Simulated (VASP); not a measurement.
# TiO2 (P4_2/mnm) in VASP: phonons with r2SCAN

Aim: the phonons of TiO2 with r2SCAN.

Everything below comes from runs of VASP 6.6.1. Logs are shortened: lines on timing, memory, paths and dates and some standing lists are left out, and cuts for length are marked.

### 1 The cell of the first run

Symmetry: P4_2/mnm, No. 136, tetragonal system. The conventional cell has a = 4.592 Å, b = 4.592 Å, c = 2.957 Å, α = 90.00°, β = 90.00°, γ = 90.00°. Ti (site symmetry mmm) has 6 O at 1.95 to 1.98 Å within 2.6 Å. Within 2.6 Å of O (site symmetry m2m) lie 3 Ti at 1.95 to 1.98 Å and 1 O at 2.54 Å.

### 2 Phonons, r2SCAN

File INCAR:

```
PREC     = Accurate       # precision mode
ENCUT    = 520            # plane-wave cutoff, eV
EDIFF    = 1E-8           # SCF threshold, eV
ISMEAR   = 0              # smearing method
SIGMA    = 0.01           # smearing width, eV
LREAL    = False          # projectors in reciprocal space
LASPH    = True           # aspherical terms in the spheres
NELM     = 100            # most SCF steps
ALGO     = Normal         # electronic algorithm
ISIF     = 2              # what is computed and relaxed
LWAVE    = False          # write WAVECAR
LCHARG   = False          # write CHGCAR
METAGGA  = R2SCAN         # meta-GGA
LMIXTAU  = True         
IBRION   = 6              # ionic algorithm
NFREE    = 2            
POTIM    = 0.015          # step
NSW      = 1              # ionic steps
```

File KPOINTS:

```
regular mesh
0
Gamma
  5 5 7
```

File POSCAR:

```
TiO2
1.0
    4.5922000000      0.0000000000      0.0000000000
    0.0000000000      4.5922000000      0.0000000000
    0.0000000000      0.0000000000      2.9574000000
Ti O
2 4
Direct
    0.0000000000      0.0000000000      0.0000000000
    0.5000000000      0.5000000000      0.5000000000
    0.3045931702      0.3045931702      0.0000000000
    0.1954068298      0.8045931702      0.5000000000
    0.6954068298      0.6954068298      0.0000000000
    0.8045931702      0.1954068298      0.5000000000
```

Potentials or basis: VASP PAW PBE potentials, release 64 (Ti_sv, O).

The run is started by

```sh
$ cat potpaw_PBE.64/Ti_sv/POTCAR potpaw_PBE.64/O/POTCAR > POTCAR
$ mpirun -np 1 vasp_std > vasp.out
```

OUTCAR:

```text
PREC = Accurate
   ENCUT = 520
   EDIFF = 1E-8
   ISMEAR = 0
   LREAL = False
   LASPH = True
   NELM = 100
   ISIF = 2
   METAGGA = R2SCAN
   IBRION = 6
   NFREE = 2
   POTIM = 0.015
   NSW = 1

 ion  position               nearest neighbor table
   1  0.000  0.000  0.000-   4 1.95   6 1.95   4 1.95   6 1.95   5 1.98   3 1.98
   2  0.500  0.500  0.500-   3 1.95   5 1.95   3 1.95   5 1.95   4 1.98   6 1.98
   3  0.305  0.305  0.000-   2 1.95   2 1.95   1 1.98
   4  0.195  0.805  0.500-   1 1.95   1 1.95   2 1.98
   5  0.695  0.695  0.000-   2 1.95   2 1.95   1 1.98
   6  0.805  0.195  0.500-   1 1.95   1 1.95   2 1.98

  LATTYP: Found a simple tetragonal cell.
 ALAT       =     4.5922000000
 C/A-ratio  =     0.6440050520

  Lattice vectors:

 A1 = (   4.5922000000,   0.0000000000,   0.0000000000)
 A2 = (   0.0000000000,   4.5922000000,   0.0000000000)
 A3 = (   0.0000000000,   0.0000000000,   2.9574000000)

Analysis of symmetry for initial positions (statically):
=====================================================================
 Subroutine PRICEL returns:
 Original cell was already a primitive cell.

 Routine SETGRP: Setting up the symmetry group for a
 simple tetragonal supercell.

 Subroutine GETGRP returns: Found 16 space group operations
 (whereof  8 operations were pure point group operations)
 out of a pool of 16 trial point group operations.

The static configuration has the point symmetry D_2h.
 The point group associated with its full space group is D_4h.

Analysis of symmetry for dynamics (positions and initial velocities):
=====================================================================
 Subroutine PRICEL returns:
 Original cell was already a primitive cell.

 Routine SETGRP: Setting up the symmetry group for a
 simple tetragonal supercell.

 Subroutine GETGRP returns: Found 16 space group operations
 (whereof  8 operations were pure point group operations)
 out of a pool of 16 trial point group operations.

The dynamic configuration has the point symmetry D_2h.
 The point group associated with its full space group is D_4h.

 Subroutine INISYM returns: Found 16 space group operations
 (whereof  8 operations are pure point group operations),
 and found     1 'primitive' translations

----------------------------------------------------------------------------------------

                                     Primitive cell

  volume of cell :      62.3665

  direct lattice vectors                    reciprocal lattice vectors
     4.592200000  0.000000000  0.000000000     0.217760550  0.000000000  0.000000000
     0.000000000  4.592200000  0.000000000     0.000000000  0.217760550  0.000000000
     0.000000000  0.000000000  2.957400000     0.000000000  0.000000000  0.338134848

  length of vectors
     4.592200000  4.592200000  2.957400000     0.217760550  0.217760550  0.338134848

  position of ions in fractional coordinates (direct lattice)
     0.000000000  0.000000000  0.000000000
     0.500000000  0.500000000  0.500000000
     0.304593170  0.304593170  0.000000000
     0.195406830  0.804593170  0.500000000
     0.695406830  0.695406830  0.000000000
     0.804593170  0.195406830  0.500000000

  ion indices of the primitive-cell ions
   primitive index   ion index
                 1           1
                 2           2
                 3           3
                 4           4
                 5           5
                 6           6

----------------------------------------------------------------------------------------

 KPOINTS: regular mesh

Automatic generation of k-mesh.
 Grid dimensions read from file:
 generate k-points for:    5    5    7

 Generating k-lattice:

  Cartesian coordinates                     Fractional coordinates (reciprocal lattice)
     0.043552110  0.000000000  0.000000000     0.200000000  0.000000000  0.000000000
     0.000000000  0.043552110  0.000000000     0.000000000  0.200000000  0.000000000
     0.000000000  0.000000000  0.048304978     0.000000000  0.000000000  0.142857143

  Length of vectors
     0.043552110  0.043552110  0.048304978

  Shift w.r.t. Gamma in fractional coordinates (k-lattice)
[... 38 lines left out ...]
   ions per type =               2   4
   NGX,Y,Z   is equivalent  to a cutoff of  13.03, 13.03, 13.49 a.u.
   NGXF,Y,Z  is equivalent  to a cutoff of  26.07, 26.07, 26.98 a.u.
 SYSTEM =  unknown system
   PREC   = accura    normal or accurate (medium, high low for compatibility)
   ISTART =      0    job   : 0-new  1-cont  2-samecut
   ICHARG =      2    charge: 1-file 2-atom 10-const
   ISPIN  =      1    spin polarized calculation?
   LNONCOLLINEAR =      F non collinear calculations
   LSORBIT =      F    spin-orbit coupling
   LASPH  =      T    aspherical Exc in radial PAW
   ENCUT  =  520.0 eV  38.22 Ry    6.18 a.u.   8.54  8.54  5.50*2*pi/ulx,y,z
   NELM   =    100;   NELMIN=  2; NELMDL= -5     # of ELM steps
   EDIFF  = 0.1E-07   stopping-criterion for ELM
   LREAL  =      F    real-space projection
   EDIFFG = 0.1E-06   stopping-criterion for IOM
   NSW    =    109    number of steps for IOM
   IBRION =      6    ionic relax: 0-MD 1-quasi-New 2-CG
   NFREE  =      2    steps in history (QN), initial steepest desc. (CG)
   ISIF   =      2    stress and relaxation
   ISYM   =      2    0-nonsym 1-usesym 2-fastsym
   POTIM  = 0.0150    time-step for ionic-motion
   TEBEG  =    0.0;   TEEND  =   0.0 temperature during run
   PSTRESS=    0.0 pullay stress
   NELECT =      48.0000    total number of electrons
   NUPDOWN=      -1.0000    fix difference up-down
   EMIN   =  10.00;   EMAX   =-10.00  energy-range for DOS
   EFERMI =   0.00;   METHOD = LEGACY
   ISMEAR =     0;   SIGMA  =   0.01  broadening in eV -4-tet -1-fermi 0-gaus
   EFERMI_NEDOS =   21; number of points for ismear=-14 and -15
   IALGO  =     38    algorithm
   IMIX   =      4    mixing-type and parameters
     AMIX     =   0.40;   BMIX     =  1.00
     AMIX_MAG =   1.60;   BMIX_MAG =  1.00
  volume/ion in A,a.u.               =      10.39        70.15
  Fermi-wavevector in a.u.,A,eV,Ry     =   1.500277  2.835112 30.624403  2.250830
  Thomas-Fermi vector in A             =   2.611798
   LORBIT       =      0    0 simple, 1 ext, 2 COOP (PROOUT), +10 PAW based schemes
   METAGGA = R2SCAN    functional components
   LHFCALC =     F    Hartree Fock is set to
   AEXX    =    0.0000 exact exchange contribution
   IVDW    =     0    specifies the selected vdW correction
   LEPSILON=     F    determine dielectric tensor
   LRPA    =     F    only Hartree local field effects (RPA)
 finite differences with symmetry
 non-spin polarized calculation
 Gauss-broadening in eV      SIGMA  =   0.01
  energy-cutoff  :      520.00
  volume of cell :       62.37
 maximum number of plane-waves:      1697
 NGX is ok and might be reduce to    36

--------------------------------------- Ionic step        1  -------------------------------------------

 number of electron      48.0000020 magnetization

 Free energy of the ion-electron system (eV)
  ---------------------------------------------------
  ext. energy  EPLUGINS =         0.00000000
  ---------------------------------------------------
  free energy    TOTEN  =       -69.79396275 eV

  energy without entropy =      -69.79396275  energy(sigma->0) =      -69.79396275

------------------------ aborting loop because EDIFF is reached ----------------------------------------

  FORCE on cell =-STRESS in cart. coord.  units (eV):
  Direction    XX          YY          ZZ          XY          YZ          ZX
  --------------------------------------------------------------------------------------
  -------------------------------------------------------------------------------------
  Total        0.5046854      0.5046854      0.5443378      0.0000000      0.0000000      0.0000000
  in kB       12.9652136     12.9652136     13.9838707      0.0000000      0.0000000      0.0000000
  external PRESSURE =      13.3047659 kB  Pullay stress =       0.0000000 kB
[... 307 lines left out ...]
--------------------------------------- Ionic step        9  -------------------------------------------

 number of electron      48.0000021 magnetization

 Free energy of the ion-electron system (eV)
  ---------------------------------------------------
  ext. energy  EPLUGINS =         0.00000000
  ---------------------------------------------------
  free energy    TOTEN  =       -69.79296209 eV

  energy without entropy =      -69.79296209  energy(sigma->0) =      -69.79296209

 E-fermi :   4.7628     XC(G=0): -12.1617

 val. band max:        4.5592889742   @ k =   0.0000   0.0000   0.0000
 cond. band min:       6.7861479145   @ k =   0.0000   0.0000   0.0000
 fundamental gap:      2.2268589403
 Fermi energy:         4.7628340815

 k-point     1 :       0.0000    0.0000    0.0000
  band No.  band energies     occupation
      1     -54.5890      2.00000
      2     -54.5710      2.00000
      3     -29.8565      2.00000
      4     -29.8564      2.00000
      5     -29.6777      2.00000
      6     -29.6774      2.00000
[... 733 lines left out ...]
     27       8.0732      0.00000
     28       8.1300      0.00000

 [... further k-points ...]

------------------------ aborting loop because EDIFF is reached ----------------------------------------

  FORCE on cell =-STRESS in cart. coord.  units (eV):
  Direction    XX          YY          ZZ          XY          YZ          ZX
  --------------------------------------------------------------------------------------
  -------------------------------------------------------------------------------------
  Total        0.5091244      0.5091244      0.5477993      0.0025245     -0.0834268     -0.0834341
  in kB       13.0792492     13.0792492     14.0727963      0.0648530     -2.1432100     -2.1433953
  external PRESSURE =      13.4104316 kB  Pullay stress =       0.0000000 kB
[... 21 lines left out ...]
  FREE ENERGIE OF THE ION-ELECTRON SYSTEM (eV)
  ---------------------------------------------------
  free  energy   TOTEN  =       -69.7929620912 eV

  energy  without entropy=      -69.7929620912  energy(sigma->0) =      -69.79296209

 INTERNAL STRAIN TENSORS FROM DISPLACED ATOMS
 ============================================

 INTERNAL STRAIN TENSOR FOR ION    1 for displacements in x,y,z  (eV/Angst):
          X           Y           Z          XY          YZ          ZX
  --------------------------------------------------------------------------------
  x     0.00000     0.00000     0.00000     0.00000     0.00000     0.00000
  y     0.00000     0.00000     0.00000     0.00000     0.00000     0.00000
  z     0.00000     0.00000     0.00000     0.00000     0.00000     0.00000

 INTERNAL STRAIN TENSOR FOR ION    6 for displacements in x,y,z  (eV/Angst):
          X           Y           Z          XY          YZ          ZX
  --------------------------------------------------------------------------------
  x     4.45719     1.98337     4.19543     1.32976     0.00000     0.00000
  y    -1.98337    -4.45719    -4.19543    -1.32947     0.00000     0.00000
  z     0.00000     0.00000     0.00000     0.00000    -5.56227     5.56275

 Eigenvectors and eigenvalues of the dynamical matrix
 ----------------------------------------------------

   1 f  =   24.488869 THz   153.868099 2PiTHz  816.860727 cm-1   101.277777 meV
             X         Y         Z           dx          dy          dz
      0.000000  0.000000  0.000000     0.000000   -0.000000    0.000000
      2.296100  2.296100  1.478700     0.000000    0.000000    0.000000
      1.398753  1.398753  0.000000    -0.353553   -0.353553   -0.000000
      0.897347  3.694853  1.478700    -0.353553    0.353553    0.000000
      3.193447  3.193447  0.000000     0.353553    0.353553   -0.000000
      3.694853  0.897347  1.478700     0.353553   -0.353553    0.000000
[... 145 lines left out ...]
  18 f/i=    0.148714 THz     0.934400 2PiTHz    4.960576 cm-1     0.615033 meV
             X         Y         Z           dx          dy          dz
      0.000000  0.000000  0.000000    -0.545833    0.121336   -0.000000
      2.296100  2.296100  1.478700    -0.548705    0.133663   -0.000000
      1.398753  1.398753  0.000000    -0.295188    0.067257   -0.000000
      0.897347  3.694853  1.478700    -0.295934    0.070460   -0.000000
      3.193447  3.193447  0.000000    -0.295188    0.067257   -0.000000
      3.694853  0.897347  1.478700    -0.295934    0.070460   -0.000000

 ELASTIC MODULI CONTR FROM IONIC RELAXATION (kBar)
 Direction    XX          YY          ZZ          XY          YZ          ZX
 --------------------------------------------------------------------------------
 XX        -362.3327    166.2771   -127.7120     -0.0000      0.0000      0.0000
 YY         166.2771   -362.3327   -127.7120      0.0000      0.0000      0.0000
 ZZ        -127.7120   -127.7120   -166.3848     -0.0000      0.0000      0.0000
 XY          -0.0000     -0.0000     -0.0000     -9.2543      0.0000     -0.0000
 YZ           0.0000      0.0000      0.0000      0.0000   -253.0046      0.0000
 ZX           0.0000      0.0000      0.0000     -0.0000     -0.0000   -253.0480
 --------------------------------------------------------------------------------
```

It took 56 min on 1 thread of Oxide Virtual Turin-like, shared host; peak memory 0.28 GiB.

Results:

| Property | Result |
| --- | --- |
| Highest phonon frequency at Γ, LO-TO splitting left out | 817 cm⁻¹ |

Phonon frequencies in cm⁻¹ (negative: imaginary):
```
              q point                                                           frequencies
(0.000, 0.000, 0.000)  -5 -5 -1 108 142 143 143 155 382 382 405 435 462 462 498 498 608 817
```

Caveat: the cell stands under pressure or tension, which shifts response properties; the PAW data sets were made with another functional, which shifts forces and pressure a little.
